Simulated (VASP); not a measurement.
**TiAl6Ni5: single point with PBE**

TiAl6Ni5:

```
Ti Al Ni
1.0
     2.89119    0.00000    0.00000
     0.00000    2.89119    0.00000
     0.00000    0.00000   18.36074
Ti Al Ni
1 6 5
Direct
  0.50000 0.50000 0.00000
  0.00000 0.00000 0.73597
  0.00000 0.00000 0.57869
  0.00000 0.00000 0.42131
  0.00000 0.00000 0.26403
  0.00000 0.00000 0.10661
  0.00000 0.00000 0.89339
  0.50000 0.50000 0.65738
  0.50000 0.50000 0.50000
  0.50000 0.50000 0.34262
  0.50000 0.50000 0.18559
  0.50000 0.50000 0.81441
```

| Property | Result |
| --- | --- |
| Program | VASP 6.6.1 |
| Task | single point |
| Functional | PBE |
| Potentials or basis | VASP PAW PBE potentials, release 64 (Ti_sv, Al, Ni) |
| Cutoff | 520 eV |
| k mesh | 14 × 14 × 2 |
| Occupations | gaussian, width 0.1 eV |
| Spin | no spin polarisation |
| Dipole correction | no |
| Further INCAR settings | ALGO = Fast; EDIFF = 1e-07; NBANDS = 52 |

```yaml
Pressure: 0.0 GPa
Largest_force: 0.005 eV/Å
Band_gap_on_the_k_mesh: zero (bands 40 and 41 overlap by 1.53 eV)
```

Forces on the atoms (eV/Å):
```
Ti   0.000  0.000  0.000
Al   0.000  0.000  0.001
Al   0.000  0.000  0.001
Al   0.000  0.000 -0.001
Al   0.000  0.000 -0.001
Al   0.000  0.000  0.001
Al   0.000  0.000 -0.001
Ni   0.000  0.000 -0.004
Ni   0.000  0.000  0.000
Ni   0.000  0.000  0.004
Ni   0.000  0.000 -0.005
Ni   0.000  0.000  0.005
```

Levels at points of the mesh, in eV from the Fermi level:
| k point | band 35 | band 36 | band 37 | band 38 | band 39 | band 40 | band 41 | band 42 | band 43 | band 44 |
| --- | --- | --- | --- | --- | --- | --- | --- | --- | --- | --- |
| (0.00, 0.00, 0.00) | -1.43 | -1.42 | -0.70 | -0.50 | -0.47 | 0.54 | 1.32 | 1.76 | 1.76 | 2.62 |
| (0.50, 0.00, 0.00) | -1.74 | -1.58 | -1.47 | -1.05 | -0.75 | -0.74 | -0.63 | -0.63 | -0.40 | 1.53 |
| (0.50, 0.50, 0.00) | -0.78 | -0.78 | -0.57 | -0.57 | 0.31 | 0.85 | 0.85 | 1.07 | 1.07 | 1.49 |
| (0.00, 0.00, 0.50) | -1.43 | -1.42 | -0.70 | -0.63 | -0.08 | 0.13 | 1.36 | 1.76 | 1.76 | 2.92 |
| (0.50, 0.00, 0.50) | -1.73 | -1.58 | -1.47 | -0.94 | -0.89 | -0.67 | -0.65 | -0.63 | -0.40 | 1.61 |
| (0.50, 0.50, 0.50) | -0.95 | -0.95 | 0.09 | 0.09 | 0.10 | 0.10 | 0.31 | 1.49 | 1.57 | 1.62 |

Run time: 19 min on 1 thread of Intel(R) Xeon(R) Platinum 8488C (Sapphire Rapids), on a shared host, peak memory 0.59 GiB.

Spin polarisation is off, so any magnetic state and its effect on volume and gap are missing.
